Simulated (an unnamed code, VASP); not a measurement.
## Li2S: VASP beside the unnamed code

```
Li S
1.0
     0.00000    2.85400    2.85400
     2.85400    0.00000    2.85400
     2.85400    2.85400    0.00000
Li S
2 1
Cartesian
  1.3837 1.3837 1.3837
  4.2377 4.2377 4.2377
  0.0000 0.0000 0.0000
```

Change from the starting cell: all Li atoms moved +0.075 Å, as atom 1 towards its neighbour atom 3 (S) at 2.472 Å.

Alike in both runs: task single point; functional r2SCAN; k mesh 8 × 8 × 8; occupations gaussian, width 0.05 eV; no spin polarisation.

|  | VASP | unnamed code |
| --- | --- | --- |
| version | VASP 6.6.1 | unnamed code |
| potentials or method | VASP PAW PBE potentials, release 64 (Li_sv, S), cutoff 830 eV | scalar-relativistic, plane waves, PAW |
| valence electrons in the cell | 12 | 12 |

```csv
,VASP,unnamed code,unnamed code less VASP
gap on the k mesh at the Fermi level (eV),3.86,3.88,+0.018
least direct gap on the mesh (eV),5.00,4.91,-0.091
pressure (GPa),-0.5,-0.3,+0.19
"traceless stress, the component that is largest in VASP (GPa)",0.07,0.09,+0.017
rms of the force components (eV/Å),0.123,0.119,-0.0048
```

VASP's potentials were made for PBE, not for r2SCAN. Atom by atom the forces differ by 0.006 eV/Å (rms over components).

Run times:

- unnamed code: 8.6 s of wall time on 1 thread of an Arm Neoverse V1, started by `dft run input.yaml --threads 1 --pin off --max-ram 2560MiB --backend cpu --events-out ev --progress --plain --runs-dir out`.

Each time is that of a single run on a host shared with other jobs, which can slow it. A run may also have computed things that aren't shown. The unnamed code was a development build.
